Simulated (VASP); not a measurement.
# SnO (Romarchite) (P4/nmm) in VASP: a series of runs, part 2 of 2

VASP 6.6.1.

### Step 3. Single point, PBE+D3(BJ)

INCAR reads:

```
ALGO = Normal ; EDIFF = 1E-6
ENCUT = 520 ; GGA = PE
ISIF = 2 ; ISMEAR = 0
IVDW = 12 ; LASPH = T
LCHARG = F ; LREAL = F
LWAVE = F ; NBANDS = 28
NELM = 100 ; PREC = Accurate
SIGMA = 0.1
```

KPOINTS reads:

```
k-points
0
Gamma
  12 12 10
```

POSCAR reads:

```
SnO
1.0
    3.8365550865      0.0000000000      0.0000000000
    0.0000000000      3.8365550865      0.0000000000
    0.0000000000      0.0000000000      4.7594503556
Sn O
2 2
Direct
    0.5000000000      0.0000000000      0.2434679931
    0.0000000000      0.5000000000      0.7565320069
    0.0000000000      0.0000000000      0.0000000000
    0.5000000000      0.5000000000      0.0000000000
```

Potentials or basis: VASP PAW PBE potentials, release 64 (Sn_d, O).

The run is started by

```
$ cat potpaw_PBE.64/Sn_d/POTCAR potpaw_PBE.64/O/POTCAR > POTCAR
$ mpirun -np 1 vasp_std > vasp.out
```

OUTCAR:

```text
EDIFF = 1E-6
   ENCUT = 520
   GGA = PE
   ISIF = 2
   ISMEAR = 0
   IVDW = 12
   LASPH = T
   LREAL = F
   NELM = 100
   PREC = Accurate
 IVDW          = 12

 ion  position               nearest neighbor table
   1  0.500  0.000  0.243-   3 2.24   4 2.24   4 2.24   3 2.24   2 3.57   2 3.57   2 3.57   2 3.57
                             2 3.65   2 3.65   2 3.65   2 3.65
   2  0.000  0.500  0.757-   3 2.24   4 2.24   3 2.24   4 2.24   1 3.57   1 3.57   1 3.57   1 3.57
                             1 3.65   1 3.65   1 3.65   1 3.65
   3  0.000  0.000  0.000-   1 2.24   2 2.24   2 2.24   1 2.24
   4  0.500  0.500  0.000-   1 2.24   2 2.24   1 2.24   2 2.24

  LATTYP: Found a simple tetragonal cell.
 ALAT       =     3.8365550865
 C/A-ratio  =     1.2405531130

  Lattice vectors:

 A1 = (   3.8365550865,   0.0000000000,   0.0000000000)
 A2 = (   0.0000000000,   3.8365550865,   0.0000000000)
 A3 = (   0.0000000000,   0.0000000000,   4.7594503556)

Analysis of symmetry for initial positions (statically):
=====================================================================
 Subroutine PRICEL returns:
[... 177 lines left out ...]

 E-fermi :   7.1677     XC(G=0): -10.2781

 val. band max:        7.0987879941   @ k =   0.0833   0.0000   0.0000
 cond. band min:       7.2583101978   @ k =   0.5000   0.5000   0.1000
 fundamental gap:      0.1595222037
 Fermi energy:         7.1676654313

 k-point     1 :       0.0000    0.0000    0.0000
  band No.  band energies     occupation
      1     -14.8304      2.00000
      2     -14.4379      2.00000
      3     -14.4379      2.00000
      4     -14.4287      2.00000
      5     -14.3986      2.00000
      6     -14.3900      2.00000
[... 733 lines left out ...]
     27      14.6495      0.00000
     28      15.0646      0.00000

 [... further k-points ...]

------------------------ aborting loop because EDIFF is reached ----------------------------------------

 Edisp (eV)   -0.93954

 E8    (eV) :    -0.4077

  FORCE on cell =-STRESS in cart. coord.  units (eV):
  Direction    XX          YY          ZZ          XY          YZ          ZX
  --------------------------------------------------------------------------------------
  -------------------------------------------------------------------------------------
  Total       0.09869     0.09869     0.09229     0.00000     0.00000     0.00000
  in kB       2.25702     2.25702     2.11075     0.00000     0.00000     0.00000
  external pressure =        2.21 kB  Pullay stress =        0.00 kB

 VOLUME and BASIS-vectors are now :
 -----------------------------------------------------------------------------
  energy-cutoff  :      520.00
  volume of cell :       70.06
      direct lattice vectors                 reciprocal lattice vectors
     3.836555087  0.000000000  0.000000000     0.260650500  0.000000000  0.000000000
     0.000000000  3.836555087  0.000000000     0.000000000  0.260650500  0.000000000
     0.000000000  0.000000000  4.759450356     0.000000000  0.000000000  0.210108295

 POSITION                                       TOTAL-FORCE (eV/Angst)
 -----------------------------------------------------------------------------------
      1.91828      0.00000      1.15877         0.000000      0.000000      0.074610
      0.00000      1.91828      3.60068         0.000000      0.000000     -0.074610
      0.00000      0.00000      0.00000         0.000000      0.000000     -0.000000
      1.91828      1.91828      0.00000        -0.000000      0.000000     -0.000000
 -----------------------------------------------------------------------------------
    total drift:                                0.000000      0.000000     -0.000000

  FREE ENERGIE OF THE ION-ELECTRON SYSTEM (eV)
  ---------------------------------------------------
  free  energy   TOTEN  =       -23.6287293660 eV

  energy  without entropy=      -23.6282459890  energy(sigma->0) =      -23.62848768
```

OSZICAR:

```text
N       E                     dE             d eps       ncg     rms          rms(c)
DAV:   1     0.415708732341E+03    0.41571E+03   -0.19890E+04  9716   0.218E+03
DAV:   2     0.368060038805E+02   -0.37890E+03   -0.36387E+03  9776   0.540E+02
DAV:   3    -0.234717664290E+02   -0.60278E+02   -0.59071E+02 10752   0.180E+02
DAV:   4    -0.263260527568E+02   -0.28543E+01   -0.28411E+01 10768   0.418E+01
DAV:   5    -0.263927666749E+02   -0.66714E-01   -0.66705E-01 10300   0.695E+00    0.117E+01
DAV:   6    -0.227291373986E+02    0.36636E+01   -0.16922E+01 15196   0.452E+01    0.501E+00
DAV:   7    -0.227087134188E+02    0.20424E-01   -0.20953E+00 11124   0.867E+00    0.247E+00
DAV:   8    -0.226957899744E+02    0.12923E-01   -0.28751E-01 11596   0.356E+00    0.806E-01
DAV:   9    -0.226882945443E+02    0.74954E-02   -0.46051E-02 15168   0.217E+00    0.239E-01
DAV:  10    -0.226895736175E+02   -0.12791E-02   -0.75573E-03 13112   0.791E-01    0.149E-01
DAV:  11    -0.226891575261E+02    0.41609E-03   -0.21341E-03 14328   0.418E-01    0.196E-02
DAV:  12    -0.226891914217E+02   -0.33896E-04   -0.27569E-04  9716   0.956E-02    0.303E-02
DAV:  13    -0.226891867884E+02    0.46334E-05   -0.25488E-05 11968   0.444E-02    0.444E-03
DAV:  14    -0.226891863948E+02    0.39354E-06   -0.35466E-06 10152   0.116E-02
   1 F= -.23628729E+02 E0= -.23628488E+02  d E =-.483377E-03
```

stdout:

```text
POSCAR found type information on POSCAR SnO
 POSCAR found :  2 types and       4 ions
 scaLAPACK will be used
 LDA part: xc-table for (Slater+PW92), standard interpolation
 POSCAR, INCAR and KPOINTS ok, starting setup
 FFT: planning ... GRIDC
 FFT: planning ... GRID_SOFT
 FFT: planning ... GRID
 WAVECAR not read
 entering main loop
```

It took 6.8 min on 1 thread of AMD EPYC 7R13, shared host; peak memory 0.35 GiB.

What came out:

| Property | Result |
| --- | --- |
| Free energy | -23.6287 eV |
| Pressure | 0.2 GPa |
| Largest force | 0.075 eV/Å |
| Band gap on the k mesh | zero (filled and empty bands overlap) |
| Dispersion energy per atom | -0.235 eV |

Forces in eV/Å, atoms in the order of the input:
```
Sn   0.000  0.000  0.075
Sn   0.000  0.000 -0.075
O    0.000  0.000  0.000
O    0.000  0.000  0.000
```

Caveat: spin-orbit coupling is left out, which moves the levels of the heavy elements; pairwise dispersion overbinds metals, which lowers pressure and volume.

### Step 4. Single point, PBE+D3(BJ)

This run uses another cell than the first one, of 17.46 Å³/atom, 0.997 times its volume.

INCAR reads:

```
SYSTEM = SnO
ALGO = Normal
EDIFF = 1E-6
ENCUT = 520
GGA = PE
ISIF = 2
ISMEAR = 0
IVDW = 12
LASPH = .TRUE.
LCHARG = .TRUE.
LELF = .TRUE.
LREAL = .FALSE.
LVHAR = .TRUE.
LWAVE = .FALSE.
NBANDS = 28
NELM = 60
PREC = Accurate
SIGMA = 0.1
```

KPOINTS reads:

```
k-points
0
G
  12 12 10
  0 0 0
```

POSCAR reads:

```
SnO
1.0
    3.7986000000      0.0000000000      0.0000000000
    0.0000000000      3.7986000000      0.0000000000
    0.0000000000      0.0000000000      4.8408000000
Sn O
2 2
Direct
    0.5000000000      0.0000000000      0.2424058218
    0.0000000000      0.5000000000      0.7575941782
    0.0000000000      0.0000000000      0.0000000000
    0.5000000000      0.5000000000      0.0000000000
```

The run is started by

```
$ cat potpaw_PBE.64/Sn_d/POTCAR potpaw_PBE.64/O/POTCAR > POTCAR
$ mpirun -np 1 vasp_std > vasp.out
```

Wall time 8 min (1 thread of AMD EPYC 7R13, shared host); peak memory 0.35 GiB.

The run converged. Its results:

```
Free energy                : -23.6193 eV
Pressure                   : 1.2 GPa
Largest force              : 0.087 eV/Å
Band gap on the k mesh     : zero (band 20 reaches 7.27 eV, above the bottom of band 21 at 7.15 eV)
Dispersion energy per atom : -0.236 eV
```

Forces in eV/Å, atoms in the order of the input:
```
Sn   0.000  0.000  0.087
Sn   0.000  0.000 -0.087
O    0.000  0.000  0.000
O    0.000  0.000  0.000
```

Stress tensor (GPa, compression positive):
```
 1.82  0.00  0.00
 0.00  1.82  0.00
 0.00  0.00 -0.12
```

Levels at points of the mesh, in eV from the Fermi level:
| k point | band 18 | band 19 | band 20 | band 21 | band 22 | band 23 |
| --- | --- | --- | --- | --- | --- | --- |
| (0.00, 0.00, 0.00) | -3.15 | -3.15 | -0.02 | 2.10 | 4.43 | 4.48 |
| (0.50, 0.00, 0.00) | -4.83 | -2.88 | -2.88 | 3.09 | 3.09 | 5.76 |
| (0.50, 0.50, 0.00) | -2.50 | -2.04 | -2.04 | -0.14 | -0.14 | 4.31 |
| (0.00, 0.00, 0.50) | -3.17 | -3.17 | -2.39 | 1.75 | 2.78 | 2.78 |
| (0.50, 0.00, 0.50) | -4.80 | -1.87 | -1.87 | 2.49 | 2.49 | 5.27 |
| (0.50, 0.50, 0.50) | -2.85 | -2.50 | -2.50 | 2.14 | 2.14 | 3.97 |

Caveat: spin-orbit coupling is left out, which moves the levels of the heavy elements; pairwise dispersion overbinds metals, which lowers pressure and volume.

### Step 5. Single point, PBE+D3(BJ)

INCAR reads:

```
ALGO = Normal ; EDIFF = 1E-6
ENCUT = 520 ; GGA = PE
ISIF = 2 ; ISMEAR = 0
IVDW = 12 ; LASPH = T
LCHARG = F ; LREAL = F
LWAVE = F ; NBANDS = 28
NELM = 100 ; PREC = Accurate
SIGMA = 0.1
```

KPOINTS reads:

```
k-points
0
Gamma
  12 12 10
```

POSCAR reads:

```
SnO
1.0
    3.8365550882      0.0000000000      0.0000000000
    0.0000000000      3.8365550882      0.0000000000
    0.0000000000      0.0000000000      4.7594503725
Sn O
2 2
Direct
    0.5000000000      0.0000000000      0.2434679921
    0.0000000000      0.5000000000      0.7565320079
    0.0000000000      0.0000000000      0.0000000000
    0.5000000000      0.5000000000      0.0000000000
```

The run is started by

```
$ cat potpaw_PBE.64/Sn_d/POTCAR potpaw_PBE.64/O/POTCAR > POTCAR
$ mpirun -np 1 vasp_std > vasp.out
```

Wall time 9 min (1 thread of AMD EPYC 7R13, shared host); peak memory 0.35 GiB.

Results (log left out):

* Free energy: -23.6287 eV
* Pressure: 0.2 GPa
* Largest force: 0.075 eV/Å
* Band gap on the k mesh: zero (filled and empty bands overlap)
* Dispersion energy per atom: -0.235 eV

Forces in eV/Å, atoms in the order of the input:
```
Sn   0.000  0.000  0.075
Sn   0.000  0.000 -0.075
O    0.000  0.000  0.000
O    0.000  0.000  0.000
```

Levels at points of the mesh, in eV from the Fermi level:
| k point | band 16 | band 17 | band 18 | band 19 | band 20 | band 21 | band 22 | band 23 | band 24 | band 25 |
| --- | --- | --- | --- | --- | --- | --- | --- | --- | --- | --- |
| (0.00, 0.00, 0.00) | -6.17 | -3.41 | -3.12 | -3.12 | -0.07 | 2.09 | 4.46 | 4.46 | 4.61 | 5.79 |
| (0.50, 0.00, 0.00) | -4.89 | -4.76 | -4.76 | -2.74 | -2.74 | 3.22 | 3.22 | 5.73 | 5.73 | 6.06 |
| (0.50, 0.50, 0.00) | -5.00 | -2.47 | -2.47 | -1.93 | -1.93 | -0.07 | -0.07 | 4.48 | 4.48 | 7.38 |
| (0.00, 0.00, 0.50) | -3.50 | -3.14 | -3.14 | -3.07 | -2.15 | 1.65 | 2.75 | 2.75 | 3.49 | 8.05 |
| (0.50, 0.00, 0.50) | -5.41 | -4.71 | -4.71 | -1.74 | -1.74 | 2.63 | 2.63 | 5.21 | 5.21 | 6.68 |
| (0.50, 0.50, 0.50) | -5.53 | -2.80 | -2.80 | -2.47 | -2.47 | 2.27 | 2.27 | 4.16 | 4.16 | 5.54 |

Caveat: spin-orbit coupling is left out, which moves the levels of the heavy elements; pairwise dispersion overbinds metals, which lowers pressure and volume.

### Step 6. The runs side by side

```csv
cell,k mesh,smearing,gap on the mesh (eV),pressure (GPa),largest force (eV/Å)
"a = 3.837, b = 3.837, c = 4.759 Å, 4 atoms",10 × 10 × 8,gaussian 0.01 eV,none,0.2,0.08
"a = 3.837, b = 3.837, c = 4.759 Å, 4 atoms",12 × 12 × 10,gaussian 0.1 eV,none,0.2,0.07
"a = 3.799, b = 3.799, c = 4.841 Å, 4 atoms",12 × 12 × 10,gaussian 0.1 eV,none,1.2,0.09
```

Alike in all rows: task single point; level PBE+D3(BJ); potentials or basis VASP PAW PBE potentials, release 64 (Sn_d, O); no spin polarisation; cutoff (eV) 520.

Caveats: spin-orbit coupling is left out, which moves the levels of the heavy elements; pairwise dispersion overbinds metals, which lowers pressure and volume.

Total energies depend on the potentials used, so only differences within one code and one set of settings carry meaning.
